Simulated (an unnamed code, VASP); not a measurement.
# ZnO: VASP beside the unnamed code

```
Zn O
1.0
     3.24940    0.00000    0.00000
    -1.62470    2.81406    0.00000
     0.00000    0.00000    5.04769
Zn O
2 2
Direct
  0.33333 0.66667 0.99612
  0.66667 0.33333 0.49612
  0.33333 0.66667 0.38598
  0.66667 0.33333 0.88598
```

Change from the starting cell: z stretched by -3 %, ions relaxed.

Alike in both runs: functional PBE; k mesh 11 × 11 × 6; occupations fermi-dirac, width 0.02 eV; no spin polarisation.

The unnamed code relaxed the structure, and its values are those at the end. VASP's run is a single point on that final structure, the one shown.

|  | VASP | unnamed code |
| --- | --- | --- |
| version | VASP 6.6.1 | unnamed code |
| potentials or method | VASP PAW PBE potentials, release 64 (Zn, O) | plane-wave PAW, scalar-relativistic |
| plane-wave cutoff (eV) | 600 | 420 |
| valence electrons in the cell | 36 | 36 |

```tsv
	VASP	unnamed code	unnamed code less VASP
gap on the k mesh at the Fermi level (eV)	0.87	0.88	+0.013
pressure (GPa)	10.7	9.6	-1.04
rms of the force components (eV/Å)	0.013	0.009	-0.0035
```

The functional is the same, so the differences come from potentials, cutoffs and numerics. The unnamed code's warnings: stress scf threshold loose.

Time and hardware:

|  | VASP | unnamed code |
| --- | --- | --- |
| wall time | not given | 7 s |
| run on | 1 core | 1 thread |
| processor | AMD EPYC 7R43 (Zen 3) | AMD EPYC 9R45 (Zen 5) |
| launch command | `mpirun -np 1 vasp_std > vasp.out` | `dft run input.yaml --threads 1 --pin off --max-ram 3072MiB --backend cpu --events-out ev --progress --plain --runs-dir out` |

Each run was timed once on a shared host, so it is rough. The unnamed code's time covers its whole relaxation, of 4 steps. The unnamed code was a development build. These times show the scale of the cost.
